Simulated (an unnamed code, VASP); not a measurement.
**One calculation of AlN, two programs**

```
Al N
1.0
     3.35776    0.00000    0.00000
    -1.67888    2.90790    0.00000
     0.00000    0.00000    4.20320
Al N
2 2
Direct
  0.33333 0.66667 0.76094
  0.66667 0.33333 0.26094
  0.33333 0.66667 0.22893
  0.66667 0.33333 0.72893
```

Change from the starting cell: mode 4 frozen in at -0.086 Å, equal normal strain along x, y and z +0.0250.

Alike in both runs: task single point; functional LDA; k mesh 9 × 9 × 6; occupations gaussian, width 0.05 eV; no spin polarisation.

```csv
,VASP,unnamed code
version,VASP 6.6.1,unnamed code
potentials or method,"VASP PAW LDA potentials, release 64 (Al, N), cutoff 520 eV","scalar-relativistic, plane waves, PAW"
valence electrons in the cell,16,16
```

VASP gave:

| Item | Value |
| --- | --- |
| gap on the k mesh at the Fermi level (eV) | 3.16 |
| least direct gap on the mesh (eV) | 3.16 |
| pressure (GPa) | -12.5 |
| traceless stress, the component that is largest in VASP (GPa) | 6.21 |
| rms of the force components (eV/Å) | 0.154 |

Q: What did the unnamed code give for the same quantities?

A: gap on the k mesh at the Fermi level (eV): 3.15; least direct gap on the mesh (eV): 3.15; pressure (GPa): -13.0; traceless stress, the component that is largest in VASP (GPa): 6.24; rms of the force components (eV/Å): 0.144.

LDA's correlation is that of Perdew and Zunger in VASP and of Perdew and Wang (1992) in the unnamed code. Atom by atom the forces differ by 0.010 eV/Å (rms over components).

Run times:

- unnamed code: 0.99 s of wall time on 1 thread of an AMD EPYC 9R45 (Zen 5), started by `dft run input.yaml --threads 1 --pin off --max-ram 2048MiB --backend cpu --events-out ev --progress --plain --runs-dir out`.

Each time is that of a single run on a host shared with other jobs, which can slow it. A time includes anything else that the run computed. The unnamed code was a development build. These times show the scale of the cost.
